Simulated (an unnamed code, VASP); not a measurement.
## In3BiP2: VASP beside the unnamed code

```xyz
6
Lattice="4.3603 0.0000 0.0000 -2.1801 3.7761 0.0000 0.0000 0.0000 10.8164" Properties=species:S:1:pos:R:3 pbc="T T T"
P     0.0000    0.0000    0.1588
P     0.0000    2.5174    3.4841
Bi    2.1801    1.2587    7.1461
In    0.0000    2.5174    0.9029
In    2.1801    1.2587    4.2114
In    0.0000    0.0000    8.4335
```

Alike in both runs: task single point; functional PBE; k mesh 6 × 6 × 2; occupations fermi-dirac, width 0.02 eV; no spin polarisation.

```csv
,VASP,unnamed code
version,VASP 6.6.1,unnamed code
potentials or method,"VASP PAW PBE potentials, release 64 (P, Bi_d, In_d)","plane waves, PAW"
plane-wave cutoff (eV),520,420
valence electrons in the cell,64,64
```

|  | VASP | unnamed code | unnamed code less VASP |
| --- | --- | --- | --- |
| pressure (GPa) | 1.5 | 1.5 | +0.04 |
| rms of the force components (eV/Å) | 0.026 | 0.026 | 0.0000 |

Atom by atom the forces differ by 0.002 eV/Å (rms over components).

Spin-orbit coupling is off throughout.

Cost of the runs:

|  | VASP | unnamed code |
| --- | --- | --- |
| wall time | not given | 4.7 s |
| run on | 1 core | 2 threads |
| processor | Intel Xeon 6975P-C (Granite Rapids) | Arm Neoverse V1 |
| launch command | `mpirun -np 1 vasp_std > vasp.out` | `dft run input.yaml --threads 2 --pin off --max-ram 3686MiB --backend cpu --events-out ev --progress --plain --runs-dir out` |

Each time is that of a single run on a host shared with other jobs, which can slow it. A time includes anything else that the run computed. The unnamed code was a development build.
